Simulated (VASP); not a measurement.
LaCu2, 3 atoms in the cell. The typed cell holds 3 atoms: a = 4.345 Å, b = 4.345 Å, c = 3.819 Å, α = 90.00°, β = 90.00°, γ = 120.00°. 

| Property | Result |
| --- | --- |
| Program | VASP 6.6.1 |
| Task | single point |
| Functional | r2SCAN |
| Potentials or basis | VASP PAW PBE potentials, release 64 (La, Cu) |
| Cutoff | 520 eV |
| k mesh | 5 × 5 × 5 |
| Occupations | fermi-dirac, width 0.08 eV |
| Spin | no spin polarisation |
| Dipole correction | no |
| Further INCAR settings | ALGO = Normal; EDIFF = 1e-07; NBANDS = 24 |

Potentials or basis: VASP PAW PBE potentials, release 64 (La, Cu).

Launch:

```bash
$ cat potpaw_PBE.64/La/POTCAR potpaw_PBE.64/Cu/POTCAR > POTCAR
$ cp INCAR.step1 INCAR
$ mpirun -np 1 vasp_std > vasp.out
$ cp INCAR.step2 INCAR
$ mpirun -np 1 vasp_std > vasp.out
```

Hardware: 1 thread of Intel(R) Xeon(R) 6975P-C (Granite Rapids) (shared host).

Question: How long does it take, and how much memory?

Answer: It took 2.8 min on 1 thread of Intel(R) Xeon(R) 6975P-C (Granite Rapids), on a shared host, peak memory 0.25 GiB. Counts: k points 63.
